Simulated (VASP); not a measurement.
The system is HfO2, a slab with vacuum.

```
Hf O
1.0
     3.23213    0.00000    0.00000
    -1.61606    2.79911    0.00000
     0.00000    0.00000   29.27600
Hf O
1 2
Direct
  0.00000 0.00000 0.30742
  0.33333 0.66667 0.34020
  0.66667 0.33333 0.27464
```

Base run:

```yaml
Program: VASP 6.6.1
Functional: PBE
Potentials_or_basis: VASP PAW PBE potentials, release 64 (Hf_pv, O)
Cutoff: 520 eV
k_mesh: 12 × 12 × 1
Occupations: gaussian, width 0.01 eV
Spin: no spin polarisation
```

Its results: band gap on the k mesh 4.94 eV, indirect (least direct gap 5.18 eV); largest force 0.138 eV/Å.

**Question.** The run is repeated on the same cell with these changes: functional from PBE to r2SCAN; further incar settings from ALGO = Normal; EDIFF = 1e-06; NBANDS = 18 to ALGO = Normal; EDIFF = 1e-07; NBANDS = 18. What comes out?

**Answer.** Band gap on the k mesh 5.48 eV, indirect (least direct gap 5.73 eV); largest force 0.216 eV/Å.

Caveats: spin-orbit coupling is left out, which moves the levels of the heavy elements; the PAW data sets were made with another functional, which shifts forces and pressure a little (some runs).

A k mesh can miss the band edges.

Wall times with 3 atoms in the input: PBE single point, 46 s; r2SCAN single point, 4.9 min. They ran on one MPI rank of Intel Xeon 6975P-C (Granite Rapids). Launch command: `mpirun -np 1 vasp_std > vasp.out`. Each time covers all that its run computed. The hosts were shared with other jobs.
